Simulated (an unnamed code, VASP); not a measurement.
**Two plane-wave programs on Cl**

The input INCAR:

```
ALGO = Normal ; EDIFF = 1E-7
EDIFFG = -0.04 ; ENCUT = 500
GGA = PS ; GGA_COMPAT = F
IBRION = 2 ; ISIF = 3
ISMEAR = 0 ; LASPH = T
LCHARG = F ; LREAL = F
LWAVE = F ; NELM = 120
NELMIN = 4 ; NSW = 90
PREC = Accurate ; SIGMA = 0.1
```

File KPOINTS:

```
k-points
0
Gamma
  4 4 4
```

The input POSCAR:

```
Cl
1.0
    6.1325604359      0.0000000000      0.0000000000
    0.0000000000      6.1325604359      0.0000000000
    0.0000000000      0.0000000000      6.1325604359
Cl
8
Direct
    0.5000000000      0.5000000000      0.5000000000
    0.0000000000      0.0000000000      0.0000000000
    0.2500000000      0.0000000000      0.5000000000
    0.5000000000      0.2500000000      0.0000000000
    0.5000000000      0.7500000000      0.0000000000
    0.7500000000      0.0000000000      0.5000000000
    0.0000000000      0.5000000000      0.7500000000
    0.0000000000      0.5000000000      0.2500000000
```

Input for the unnamed code:

```yaml
crystal:
  lattice:
    - [6.1325604359, 0.0, 0.0]
    - [0.0, 6.1325604359, 0.0]
    - [0.0, 0.0, 6.1325604359]
  atoms:
    - { symbol: Cl, position: [0.5, 0.5, 0.5] }
    - { symbol: Cl, position: [0.0, 0.0, 0.0] }
    - { symbol: Cl, position: [0.25, 0.0, 0.5] }
    - { symbol: Cl, position: [0.5, 0.25, 0.0] }
    - { symbol: Cl, position: [0.5, 0.75, 0.0] }
    - { symbol: Cl, position: [0.75, 0.0, 0.5] }
    - { symbol: Cl, position: [0.0, 0.5, 0.75] }
    - { symbol: Cl, position: [0.0, 0.5, 0.25] }
basis:
  ecutwfc: 420
kpoints:
  mp_grid: { grid: [4, 4, 4] }
hamiltonian:
  xc: pbesol
scf:
  occupations: { method: gaussian, width: 0.1 }
  lower_state_search: "off"
output:
  forces: true
  stress: true
  eigenvalues: true
relax:
  adjacent_minimum: "off"
  f_tol: 0.04
  max_steps: 70
  cell: { stress_tol: 0.4 }
```

Alike in both runs: task relaxation of cell and atoms; functional PBEsol; k mesh 4 × 4 × 4; occupations gaussian, width 0.1 eV; no spin polarisation.

|  | VASP | unnamed code |
| --- | --- | --- |
| version | VASP 6.6.1 | unnamed code |
| potentials or method | VASP PAW PBE potentials, release 64 (Cl) | scalar-relativistic, plane waves, PAW |
| plane-wave cutoff (eV) | 500 | 420 |
| valence electrons in the cell | 56 | 56 |

The unnamed code gave:

- gap on the k mesh at the Fermi level, each at its own relaxed structure (eV): none
- relaxed volume (Å³/atom): 18.88
- relaxed length of the cell vector where the two differ most in proportion (Å): 5.326

Problem. What did VASP give for the same quantities?

Solution. gap on the k mesh at the Fermi level, each at its own relaxed structure (eV): none; relaxed volume (Å³/atom): 18.92; relaxed length of the cell vector where the two differ most in proportion (Å): 5.329.

VASP's potentials were made for PBE, not for PBEsol. A gap of «none» marks a metal or a gap that the smearing closes.

Noted on VASP's run: the volume moved by over 15 %.
